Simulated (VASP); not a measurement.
## Hf4Si3O16 (a cell with a defect) (vacancy hop of Si): single point with PBE

The system is Hf4Si3O16 (a cell with a defect) (vacancy hop of Si).

```
Hf Si O
1.0
     6.64534    0.00000    0.00000
     0.00000    6.64534    0.00000
     0.00000    0.00000    6.01432
Hf Si O
4 3 16
Direct
  0.00063 0.00025 0.99996
  0.50057 0.50025 0.50001
  0.00056 0.50024 0.24977
  0.50061 0.00025 0.75014
  0.00058 0.50022 0.75354
  0.50058 0.00027 0.24637
  0.00062 0.00027 0.49997
  0.00064 0.81198 0.32798
  0.50065 0.31135 0.81268
  0.18524 0.50027 0.57786
  0.69061 0.00025 0.07605
  0.31060 0.00026 0.07599
  0.81599 0.50021 0.57777
  0.00063 0.18853 0.32797
  0.50069 0.68917 0.81256
  0.31169 0.50020 0.18733
  0.81233 0.00023 0.67194
  0.00055 0.69022 0.92390
  0.50062 0.18489 0.42211
  0.00054 0.31023 0.92390
  0.50050 0.81564 0.42210
  0.18887 0.00027 0.67198
  0.68944 0.50028 0.18736
```

```
Program                : VASP 6.6.1
Task                   : single point
Functional             : PBE
Potentials or basis    : VASP PAW PBE potentials, release 64 (Hf_pv, Si, O)
Cutoff                 : 520 eV
k mesh                 : 1 × 1 × 1
Occupations            : fermi-dirac, width 0.01 eV
Spin                   : no spin polarisation
Dipole correction      : no
Further INCAR settings : ALGO = Normal; EDIFF = 1e-06; NBANDS = 91
```

```json
{"Pressure": "-2.5 GPa", "Largest force": "0.188 eV/Å", "Band gap on the k mesh": "0.01 eV"}
```

Forces in eV/Å, atoms in the order of the input:
```
Hf  -0.003 -0.002  0.000
Hf   0.001  0.001  0.008
Hf   0.002  0.001  0.061
Hf   0.001  0.000 -0.063
Si  -0.001  0.002  0.011
Si   0.002 -0.001 -0.008
Si  -0.001 -0.003  0.000
O    0.000 -0.125 -0.112
O   -0.001 -0.046 -0.086
O    0.147 -0.001 -0.102
O    0.148  0.000 -0.116
O   -0.147  0.000 -0.114
O   -0.147  0.000 -0.103
O    0.000  0.124 -0.111
O   -0.001  0.046 -0.084
O   -0.038  0.001  0.083
O   -0.124  0.001  0.110
O    0.000  0.148  0.116
O    0.000  0.147  0.102
O    0.001 -0.147  0.115
O    0.001 -0.149  0.102
O    0.124  0.000  0.111
O    0.036  0.000  0.081
```

Stress tensor (GPa, compression positive):
```
-4.85  0.00  0.00
 0.00 -4.95  0.00
 0.00  0.00  2.29
```

Levels at points of the mesh, in eV from the valence-band top:
| k point | band 70 | band 71 | band 72 | band 73 | band 74 | band 75 | band 76 | band 77 | band 78 | band 79 |
| --- | --- | --- | --- | --- | --- | --- | --- | --- | --- | --- |
| (0.00, 0.00, 0.00) | -0.44 | -0.33 | -0.33 | -0.03 | 0.00 | 0.01 | 0.02 | 5.42 | 5.70 | 5.76 |

Run time: 80 s on 1 thread of AMD EPYC 7R43 64-Core Processor (Zen 3), on a shared host, peak memory 0.3 GiB.

Caveat: the k points lie up to 1.04 Å⁻¹ apart; spin-orbit coupling is left out, which moves the levels of the heavy elements.
